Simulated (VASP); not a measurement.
# TePt (Pm-3m) in VASP: single point with PBE

Aim: the single point of TePt with PBE.

Program: VASP 6.6.1. These are calculated values, not measurements. Logs are shortened: lines on timing, memory, paths and dates and some standing lists are left out, and cuts for length are marked.

## (1) The cell of the first run

It takes space group Pm-3m (No. 221, cubic). Conventional cell: a = 3.559 Å, b = 3.559 Å, c = 3.559 Å, α = 90.00°, β = 90.00°, γ = 90.00°. Within 4.1 Å of Pt (site symmetry m-3m) lie 8 Te at 3.08 Å and 6 Pt at 3.56 Å. Within 4.1 Å of Te (site symmetry m-3m) lie 8 Pt at 3.08 Å and 6 Te at 3.56 Å.

## (2) Single point, PBE

The input, INCAR:

```
SYSTEM = TePt
  ALGO = Normal
  EDIFF = 1E-6
  ENCUT = 500
  GGA = PE
  GGA_COMPAT = .FALSE.
  ISIF = 2
  ISMEAR = -1
  LASPH = .TRUE.
  LCHARG = .TRUE.
  LELF = .TRUE.
  LREAL = .FALSE.
  LVHAR = .TRUE.
  LWAVE = .FALSE.
  NBANDS = 15
  NELM = 120
  PREC = Accurate
  SIGMA = 0.05
```

The input, KPOINTS:

```
k-points
0
G
  8 8 8
  0 0 0
```

The input, POSCAR:

```
TePt
1.0
    3.5591902800      0.0000000000      0.0000000000
    0.0000000000      3.5591902800      0.0000000000
    0.0000000000      0.0000000000      3.5591902800
Pt Te
1 1
Direct
    0.0000000000      0.0000000000      0.0000000000
    0.5000000000      0.5000000000      0.5000000000
```

Potentials or basis: VASP PAW PBE potentials, release 64 (Pt, Te).

On the command line:

```console
> cat potpaw_PBE.64/Pt/POTCAR potpaw_PBE.64/Te/POTCAR > POTCAR
> mpirun -np 1 vasp_std > vasp.out
```

OUTCAR:

```text
SYSTEM = TePt
   EDIFF = 1E-6
   ENCUT = 500
   GGA = PE
   ISIF = 2
   ISMEAR = -1
   LASPH = .TRUE.
   LREAL = .FALSE.
   NELM = 120
   PREC = Accurate

 ion  position               nearest neighbor table
   1  0.000  0.000  0.000-   2 3.08   2 3.08   2 3.08   2 3.08   2 3.08   2 3.08   2 3.08   2 3.08

   2  0.500  0.500  0.500-   1 3.08   1 3.08   1 3.08   1 3.08   1 3.08   1 3.08   1 3.08   1 3.08

  LATTYP: Found a simple cubic cell.
 ALAT       =     3.5591902800

  Lattice vectors:

 A1 = (   3.5591902800,   0.0000000000,   0.0000000000)
 A2 = (   0.0000000000,   3.5591902800,   0.0000000000)
 A3 = (   0.0000000000,   0.0000000000,   3.5591902800)

Analysis of symmetry for initial positions (statically):
=====================================================================
 Subroutine PRICEL returns:
 Original cell was already a primitive cell.

 Routine SETGRP: Setting up the symmetry group for a
 simple cubic supercell.

 Subroutine GETGRP returns: Found 48 space group operations
 (whereof 48 operations were pure point group operations)
 out of a pool of 48 trial point group operations.

The static configuration has the point symmetry O_h .

Analysis of symmetry for dynamics (positions and initial velocities):
=====================================================================
 Subroutine PRICEL returns:
 Original cell was already a primitive cell.

 Routine SETGRP: Setting up the symmetry group for a
 simple cubic supercell.

 Subroutine GETGRP returns: Found 48 space group operations
 (whereof 48 operations were pure point group operations)
 out of a pool of 48 trial point group operations.

The dynamic configuration has the point symmetry O_h .

 Subroutine INISYM returns: Found 48 space group operations
 (whereof 48 operations are pure point group operations),
 and found     1 'primitive' translations

----------------------------------------------------------------------------------------

                                     Primitive cell

  volume of cell :      45.0872

  direct lattice vectors                    reciprocal lattice vectors
     3.559190280  0.000000000  0.000000000     0.280962781  0.000000000  0.000000000
     0.000000000  3.559190280  0.000000000     0.000000000  0.280962781  0.000000000
     0.000000000  0.000000000  3.559190280     0.000000000  0.000000000  0.280962781

  length of vectors
     3.559190280  3.559190280  3.559190280     0.280962781  0.280962781  0.280962781

  position of ions in fractional coordinates (direct lattice)
     0.000000000  0.000000000  0.000000000
     0.500000000  0.500000000  0.500000000

  ion indices of the primitive-cell ions
   primitive index   ion index
                 1           1
                 2           2

----------------------------------------------------------------------------------------

 KPOINTS: k-points

Automatic generation of k-mesh.
 Grid dimensions read from file:
 generate k-points for:    8    8    8

 Generating k-lattice:

  Cartesian coordinates                     Fractional coordinates (reciprocal lattice)
     0.035120348  0.000000000  0.000000000     0.125000000  0.000000000  0.000000000
     0.000000000  0.035120348  0.000000000     0.000000000  0.125000000  0.000000000
     0.000000000  0.000000000  0.035120348     0.000000000  0.000000000  0.125000000

  Length of vectors
     0.035120348  0.035120348  0.035120348

  Shift w.r.t. Gamma in fractional coordinates (k-lattice)
     0.000000000  0.000000000  0.000000000

 Subroutine IBZKPT returns following result:
 ===========================================

 Found     35 irreducible k-points:

 Following reciprocal coordinates:
            Coordinates               Weight
  0.000000  0.000000  0.000000      1.000000
  0.125000  0.000000  0.000000      6.000000
  0.250000  0.000000  0.000000      6.000000
  0.375000  0.000000  0.000000      6.000000
  0.500000  0.000000  0.000000      3.000000
  0.125000  0.125000  0.000000     12.000000
[... 16 lines left out ...]
  0.375000  0.375000  0.125000     24.000000
  0.500000  0.375000  0.125000     24.000000
 [... further k-points ...]
   k-points           NKPTS =     35   k-points in BZ     NKDIM =     35   number of bands    NBANDS=     15
   number of dos      NEDOS =    301   number of ions     NIONS =      2
   total plane-waves  NPLWV =  21952
   dimension x,y,z NGX =    28 NGY =   28 NGZ =   28
   dimension x,y,z NGXF=    56 NGYF=   56 NGZF=   56
   ions per type =               1   1
   NGX,Y,Z   is equivalent  to a cutoff of  13.08, 13.08, 13.08 a.u.
   NGXF,Y,Z  is equivalent  to a cutoff of  26.16, 26.16, 26.16 a.u.
 SYSTEM =  TePt
   PREC   = accura    normal or accurate (medium, high low for compatibility)
   ISTART =      0    job   : 0-new  1-cont  2-samecut
   ICHARG =      2    charge: 1-file 2-atom 10-const
   ISPIN  =      1    spin polarized calculation?
   LNONCOLLINEAR =      F non collinear calculations
   LSORBIT =      F    spin-orbit coupling
   LASPH  =      T    aspherical Exc in radial PAW
   ENCUT  =  500.0 eV  36.75 Ry    6.06 a.u.   6.49  6.49  6.49*2*pi/ulx,y,z
   NELM   =    120;   NELMIN=  2; NELMDL= -5     # of ELM steps
   EDIFF  = 0.1E-05   stopping-criterion for ELM
   LREAL  =      F    real-space projection
[... 7 lines left out ...]
   TEBEG  =    0.0;   TEEND  =   0.0 temperature during run
   PSTRESS=    0.0 pullay stress
   NELECT =      16.0000    total number of electrons
   NUPDOWN=      -1.0000    fix difference up-down
   EMIN   =  10.00;   EMAX   =-10.00  energy-range for DOS
   EFERMI =   0.00;   METHOD = LEGACY
   ISMEAR =    -1;   SIGMA  =   0.05  broadening in eV -4-tet -1-fermi 0-gaus
   EFERMI_NEDOS =   21; number of points for ismear=-14 and -15
   IALGO  =     38    algorithm
   IMIX   =      4    mixing-type and parameters
     AMIX     =   0.40;   BMIX     =  1.00
     AMIX_MAG =   1.60;   BMIX_MAG =  1.00
  volume/ion in A,a.u.               =      22.54       152.13
  Fermi-wavevector in a.u.,A,eV,Ry     =   1.159036  2.190261 18.277585  1.343365
  Thomas-Fermi vector in A             =   2.295633
   LORBIT       =      0    0 simple, 1 ext, 2 COOP (PROOUT), +10 PAW based schemes
   GGA     = PE    functional components
   LHFCALC =     F    Hartree Fock is set to
   AEXX    =    0.0000 exact exchange contribution
   IVDW    =     0    specifies the selected vdW correction
   LEPSILON=     F    determine dielectric tensor
   LRPA    =     F    only Hartree local field effects (RPA)
 non-spin polarized calculation
  energy-cutoff  :      500.00
  volume of cell :       45.09
 maximum number of plane-waves:      1189
 NGX is ok and might be reduce to    28
   NGX = 13   NGY = 13   NGZ = 13

 number of electron      16.0000000 magnetization

 Free energy of the ion-electron system (eV)
  ---------------------------------------------------
  ext. energy  EPLUGINS =         0.00000000
  ---------------------------------------------------
  free energy    TOTEN  =        -8.76359677 eV

  energy without entropy =       -8.75635944  energy(sigma->0) =       -8.75997811

 E-fermi :   8.8855     XC(G=0): -11.1730

 val. band max:        8.7908816072   @ k =   0.0000   0.0000   0.0000
 cond. band min:       8.9084600651   @ k =   0.5000   0.3750   0.0000
 fundamental gap:      0.1175784579
 Fermi energy:         8.8855451443

 k-point     1 :       0.0000    0.0000    0.0000
  band No.  band energies     occupation
      1      -4.8066      2.00000
      2       5.2408      2.00000
      3       5.2408      2.00000
      4       6.6976      2.00000
      5       6.6976      2.00000
      6       6.6976      2.00000
      7       7.6698      2.00000
      8       7.6698      2.00000
      9       7.6698      2.00000
     10       8.7909      1.73826
     11      15.5203      0.00000
     12      15.5203      0.00000
     13      21.3443      0.00000
     14      21.3443      0.00000
     15      21.3443      0.00000

 k-point     2 :       0.1250    0.0000    0.0000
  band No.  band energies     occupation
      1      -4.6564      2.00000
      2       4.8948      2.00000
      3       5.2807      2.00000
      4       6.2616      2.00000
      5       6.2616      2.00000
      6       6.6219      2.00000
      7       6.7057      2.00000
      8       8.2712      1.99999
      9       8.2712      1.99999
     10      10.0730      0.00000
     11      15.3407      0.00000
     12      16.1608      0.00000
     13      19.9014      0.00000
     14      19.9014      0.00000
     15      20.1535      0.00000

 k-point     3 :       0.2500    0.0000    0.0000
  band No.  band energies     occupation
      1      -4.2397      2.00000
      2       3.4143      2.00000
      3       5.3801      2.00000
      4       5.7202      2.00000
      5       5.7202      2.00000
      6       6.6381      2.00000
      7       6.7253      2.00000
      8       9.2908      0.00060
      9       9.2908      0.00060
     10      11.2548      0.00000
     11      14.9153      0.00000
     12      16.9500      0.00000
     13      17.8550      0.00000
     14      17.8550      0.00000
     15      19.0896      0.00000
[... 343 lines left out ...]
 k-point    23 :       0.3750    0.3750    0.1250
  band No.  band energies     occupation
      1      -2.8467      2.00000
      2       3.2115      2.00000
      3       3.8437      2.00000
      4       5.5351      2.00000
      5       6.1158      2.00000
      6       6.4177      2.00000
      7       6.7706      2.00000
      8       7.5046      2.00000
      9       9.3749      0.00011
     10       9.9749      0.00000
     11      14.8962      0.00000
     12      16.0638      0.00000
     13      17.3878      0.00000
     14      19.5038      0.00000
     15      21.6859      0.00000

 k-point    24 :       0.5000    0.3750    0.1250
  band No.  band energies     occupation
      1      -2.6809      2.00000
      2       3.1157      2.00000
      3       3.8881      2.00000
      4       5.5875      2.00000
      5       6.2643      2.00000
      6       6.4069      2.00000
      7       6.5788      2.00000
      8       7.4314      2.00000
      9       9.0485      0.07402
     10       9.7591      0.00000
     11      15.2109      0.00000
     12      15.5028      0.00000
     13      18.4030      0.00000
     14      18.4100      0.00000
     15      21.8345      0.00000

 [... further k-points ...]

------------------------ aborting loop because EDIFF is reached ----------------------------------------

  FORCE on cell =-STRESS in cart. coord.  units (eV):
  Direction    XX          YY          ZZ          XY          YZ          ZX
  --------------------------------------------------------------------------------------
  -------------------------------------------------------------------------------------
  Total       -2.7966229     -2.7966229     -2.7966229     -0.0000000     -0.0000000      0.0000000
  in kB      -99.3781432    -99.3781432    -99.3781432     -0.0000000     -0.0000000      0.0000000
  external PRESSURE =     -99.3781432 kB  Pullay stress =       0.0000000 kB

 VOLUME and BASIS-vectors are now :
 -----------------------------------------------------------------------------
  energy-cutoff  :      500.00
  volume of cell :       45.09
      direct lattice vectors                 reciprocal lattice vectors
     3.559190280  0.000000000  0.000000000     0.280962781  0.000000000  0.000000000
     0.000000000  3.559190280  0.000000000     0.000000000  0.280962781  0.000000000
     0.000000000  0.000000000  3.559190280     0.000000000  0.000000000  0.280962781

 POSITION                                       TOTAL-FORCE (eV/Angst)
 -----------------------------------------------------------------------------------
      0.00000      0.00000      0.00000         0.000000      0.000000      0.000000
      1.77960      1.77960      1.77960         0.000000      0.000000      0.000000
 -----------------------------------------------------------------------------------
    total drift:                               -0.000000      0.000000     -0.000000

  FREE ENERGIE OF THE ION-ELECTRON SYSTEM (eV)
  ---------------------------------------------------
  free  energy   TOTEN  =        -8.7635967723 eV

  energy  without entropy=       -8.7563594388  energy(sigma->0) =       -8.75997811
```

Run time: 28 s. Hardware: 1 thread of AMD EPYC 7R43 (Zen 3), shared host; peak memory 0.14 GiB.

What came out:

| Quantity | Value |
| --- | --- |
| Free energy | -8.7636 eV |
| Pressure | -9.9 GPa |
| Band gap on the k mesh | zero (bands 8 and 9 overlap by 3.17 eV) |

Caveat: the cell stands under tension; spin-orbit coupling is left out, which moves the levels of the heavy elements.
